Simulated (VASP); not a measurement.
The system is BaCaS2.

```
Ca S Ba
1.0
     4.33376    0.00000    0.00000
     0.00000    4.33376    0.00000
     0.00000    0.00000    6.11864
Ca S Ba
1 2 1
Cartesian
  0.0000 0.0000 0.0000
  0.0000 0.0000 3.0593
  2.1669 2.1669 0.0000
  2.1669 2.1669 3.0593
```

Base run:

```yaml
Program: VASP 6.6.1
Functional: PBE
Potentials_or_basis: VASP PAW PBE potentials, release 64 (Ca_sv, S, Ba_sv)
Cutoff: 500 eV
k_mesh: 4 × 4 × 4
Occupations: gaussian, width 0.2 eV
Spin: no spin polarisation
```

Its results: band gap on the k mesh 2.14 eV; pressure 0.7 GPa.

The run is repeated on the same cell with these changes: k mesh from 4 × 4 × 4, through Γ to 4 × 4 × 4, shifted; occupations from gaussian, width 0.2 eV to gaussian, width 0.01 eV. What comes out?

Band gap on the k mesh 2.20 eV; pressure 0.7 GPa.

Caveats: spin-orbit coupling is left out, which moves the levels of the heavy elements; a shifted mesh leaves out Γ, where band edges can lie (at least some runs).

A k mesh can miss the band edges.

Of two timed runs behind this (PBE single point; inputs of 4 atoms), the shorter took 32 s of wall time and the longer 44 s, on one MPI rank of Intel Xeon (Emerald Rapids) or Intel Xeon 8481C. Launch command: `mpirun -np 1 vasp_std > vasp.out`. The hosts were shared with other jobs.
